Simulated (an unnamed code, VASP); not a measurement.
# Two plane-wave programs on Rh

```
CELL_PARAMETERS angstrom
0.00000 1.74825 1.89000
1.89000 0.00000 1.89000
1.89000 1.74825 0.00000
ATOMIC_POSITIONS crystal
Rh 0.00000 0.00000 0.00000
```

Change from the starting cell: strain -0.0750 x Voigt [0, 1, 0, 0, 0, 0], atoms carried along.

Alike in both runs: task single point; functional PBEsol; k mesh 28 × 28 × 28; occupations gaussian, width 0.15 eV; no spin polarisation.

|  | VASP | unnamed code |
| --- | --- | --- |
| version | VASP 6.6.1 | unnamed code |
| potentials or method | VASP PAW PBE potentials, release 64 (Rh_pv) | scalar-relativistic, plane waves, PAW |
| plane-wave cutoff (eV) | 520 | 420 |
| valence electrons in the cell | 15 | 17 |

|  | VASP | unnamed code | unnamed code less VASP |
| --- | --- | --- | --- |
| gap on the k mesh at the Fermi level (eV) | none | none | - |
| pressure (GPa) | 29.0 | 29.2 | +0.19 |
| traceless stress, the component that is largest in VASP (GPa) | 15.18 | 15.19 | +0.011 |

VASP's potentials were made for PBE, not for PBEsol. A gap of «none» marks a metal or a gap that the smearing closes. Both programs put the cell under a high pressure, so it lies far from rest at this level. The functional is the same, so the differences come from potentials, cutoffs and numerics. VASP's potentials hold 15 valence electrons a cell and the unnamed code's 17, so a difference there can come from the potentials and not from the codes.

Time and hardware:

- unnamed code: 39 s of wall time on 1 thread of an Intel Xeon at 2.5 GHz (Skylake/Cascade Lake), started by `dft run input.yaml --threads 1 --pin off --max-ram 2560MiB --backend cpu --events-out ev --progress --plain --runs-dir out`.

Each time is that of a single run on a host shared with other jobs, which can slow it. A time includes anything else that the run computed. The unnamed code was a development build. These times show the scale of the cost.
